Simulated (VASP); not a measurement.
# Mg3S2: single point with PBE

Mg3S2:

```
Mg S
1.0
     3.53294   -0.00035    0.01091
    -1.76619    3.05979    0.00043
    -0.05190   -0.03231   16.80942
Mg S
6 4
Direct
  0.58333 0.41667 0.17857
  0.91667 0.08333 0.67857
  0.25000 0.75000 0.82132
  0.25000 0.75000 0.32131
  0.91667 0.08333 0.99946
  0.58333 0.41667 0.49945
  0.25000 0.75000 0.08945
  0.25000 0.75000 0.58945
  0.91667 0.08333 0.41121
  0.58333 0.41667 0.91121
```

```yaml
Program: VASP 6.6.1
Task: single point
Functional: PBE
Potentials_or_basis: VASP PAW PBE potentials, release 64 (Mg, S)
Cutoff: 600 eV
k_mesh: 10 × 10 × 2
Occupations: gaussian, width 0.1 eV
Spin: no spin polarisation
Dipole_correction: no
Further_INCAR_settings: ALGO = Normal; EDIFF = 1e-06; NBANDS = 29
```

```yaml
Pressure: 6.1 GPa
Largest_force: 0.008 eV/Å
Band_gap_on_the_k_mesh: 0.02 eV (least direct gap 0.56 eV)
```

Forces on the atoms (eV/Å):
```
Mg   0.000  0.000 -0.001
Mg   0.000  0.000 -0.001
Mg   0.000  0.000  0.004
Mg   0.000  0.000  0.004
Mg   0.000  0.000 -0.003
Mg   0.000  0.000 -0.002
S    0.000  0.000 -0.008
S    0.000  0.000 -0.008
S    0.000  0.000  0.008
S    0.000  0.000  0.008
```

Levels at points of the mesh, in eV from the valence-band top:
```
           k point  band 14  band 15  band 16  band 17  band 18  band 19  band 20  band 21  band 22  band 23
(0.00, 0.00, 0.00)    -1.82    -1.82    -1.81    -1.81    -1.39     1.95     3.28     3.44     3.70     4.24
(0.50, 0.00, 0.00)    -3.25    -2.73    -2.71    -0.88    -0.56     0.02     0.40     1.96     2.24     2.62
(0.00, 0.00, 0.50)    -2.10    -1.81    -1.81    -1.81    -1.81     2.65     2.65     3.44     3.44     4.57
(0.50, 0.00, 0.50)    -3.25    -2.72    -2.72    -0.64    -0.64     0.05     0.05     2.29     2.29     2.87
```

Run time: 4.1 min on 1 thread of Oxide Virtual Turin-like Processor, on a shared host, peak memory 0.37 GiB.

Caveat: the cell stands under pressure. A k mesh can miss the band edges.
